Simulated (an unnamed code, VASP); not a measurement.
One calculation of ZnCu, two programs

Contents of INCAR:

```
PREC = Accurate
ENCUT = 520
EDIFF = 1E-7
ISMEAR = 0
SIGMA = 0.15
LREAL = F
LASPH = T
NELM = 80
ALGO = Fast
ISIF = 2
LWAVE = F
LCHARG = F
GGA = PE
NBANDS = 18
```

KPOINTS

```
regular mesh
0
Gamma
  16 16 16
```

Contents of POSCAR:

```
ZnCu
1.0
    2.7977500000      0.0000000000      0.0000000000
    0.0000000000      2.7977500000      0.0000000000
    0.0000000000      0.0000000000      3.0186250000
Zn Cu
1 1
Direct
    0.5000000000      0.5000000000      0.5000000000
    0.0000000000      0.0000000000      0.0000000000
```

Input for the unnamed code:

```yaml
crystal:
  lattice:
    - [2.79775, 0.0, 0.0]
    - [0.0, 2.79775, 0.0]
    - [0.0, 0.0, 3.018625]
  atoms:
    - { symbol: Zn, position: [0.5, 0.5, 0.5] }
    - { symbol: Cu, position: [0.0, 0.0, 0.0] }
basis:
  ecutwfc: 420
kpoints:
  mp_grid: { grid: [16, 16, 16] }
hamiltonian:
  xc: pbe
scf:
  occupations: { method: gaussian, width: 0.15 }
output:
  forces: true
  stress: true
  eigenvalues: true
```

Change from the starting cell: strain -0.050 along x and y, +0.025 along z, atoms carried along.

Alike in both runs: task single point; functional PBE; k mesh 16 × 16 × 16; occupations gaussian, width 0.15 eV; no spin polarisation.

|  | VASP | unnamed code |
| --- | --- | --- |
| version | VASP 6.6.1 | unnamed code |
| potentials or method | VASP PAW PBE potentials, release 64 (Zn, Cu) | scalar-relativistic, plane waves, PAW |
| plane-wave cutoff (eV) | 520 | 420 |
| valence electrons in the cell | 23 | 31 |

```csv
,VASP,unnamed code,unnamed code less VASP
gap on the k mesh at the Fermi level (eV),none,none,-
pressure (GPa),14.9,14.2,-0.69
"traceless stress, the component that is largest in VASP (GPa)",-0.30,-0.24,+0.060
```

A gap of «none» marks a metal or a gap that the smearing closes. VASP's potentials hold 23 valence electrons a cell and the unnamed code's 31, so a difference there can come from the potentials and not from the codes.

How long it took:

- unnamed code: 12 s of wall time on 1 thread of an Arm Neoverse V1, started by `dft run input.yaml --threads 1 --pin off --max-ram 2560MiB --backend cpu --events-out ev --progress --plain --runs-dir out`.

Each run was timed once on a shared host, so it is rough. A run may also have computed things that aren't shown. The unnamed code was a development build. These times show the scale of the cost.
